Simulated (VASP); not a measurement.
Here is a VASP 6.6.1 calculation.

The input POSCAR:

```
Ge
1.0
   -2.5744897190      2.5744897190      1.3974126432
    2.5744897190     -2.5744897190      1.3974126432
    2.5744897190      2.5744897190     -1.3974126432
Ge
2
Direct
    0.5000000000      0.5000000000      0.0000000000
    0.2500000000      0.7500000000      0.5000000000
```

Contents of INCAR.step1:

```
SYSTEM = Ge
PREC = Accurate
ENCUT = 450
EDIFF = 1E-5
ISMEAR = -1
SIGMA = 0.05
LREAL = .FALSE.
LASPH = .TRUE.
NELM = 120
ALGO = Normal
ISIF = 2
LWAVE = .TRUE.
LCHARG = .FALSE.
NBANDS = 21
GGA = PE
GGA_COMPAT = .FALSE.
KPAR = 4
```

Contents of INCAR.step2:

```
SYSTEM = Ge
PREC = Accurate
ENCUT = 450
EDIFF = 1E-6
ISMEAR = -1
SIGMA = 0.05
LREAL = .FALSE.
LASPH = .TRUE.
NELM = 120
ALGO = Normal
ISIF = 2
LWAVE = .FALSE.
LCHARG = .FALSE.
METAGGA = R2SCAN
LHFCALC = .TRUE.
AEXX = 0.5
LMIXTAU = .TRUE.
PRECFOCK = Normal
NBANDS = 21
ISTART = 1
GGA_COMPAT = .FALSE.
KPAR = 4
```

Contents of KPOINTS:

```
Automatic mesh
0
G
  6 6 6
  0 0 0
```

Potentials or basis: VASP PAW PBE potentials, release 64 (Ge_d).

Command:

```console
$ cat potpaw_PBE.64/Ge_d/POTCAR > POTCAR
$ cp INCAR.step1 INCAR
$ mpirun -np 4 vasp_std > vasp.out
$ cp INCAR.step2 INCAR
$ mpirun -np 4 vasp_std > vasp.out
```

(1) Estimate the pressure.

(2) Predict the band gap on the k mesh.

Answers

(1) -3.4 GPa.

(2) zero (bands 14 and 15 overlap by 7.44 eV).

Caveat: the k points lie up to 0.43 Å⁻¹ apart, too coarse for converged energies and pressures of a metal; the PAW data sets were made with another functional, which shifts forces and pressure a little.

The VASP run behind this (2 atoms in its input) took 55 min (wall time) on 4 MPI ranks of Intel Xeon Platinum 8259CL (Skylake/Cascade Lake). The host was shared with other jobs.
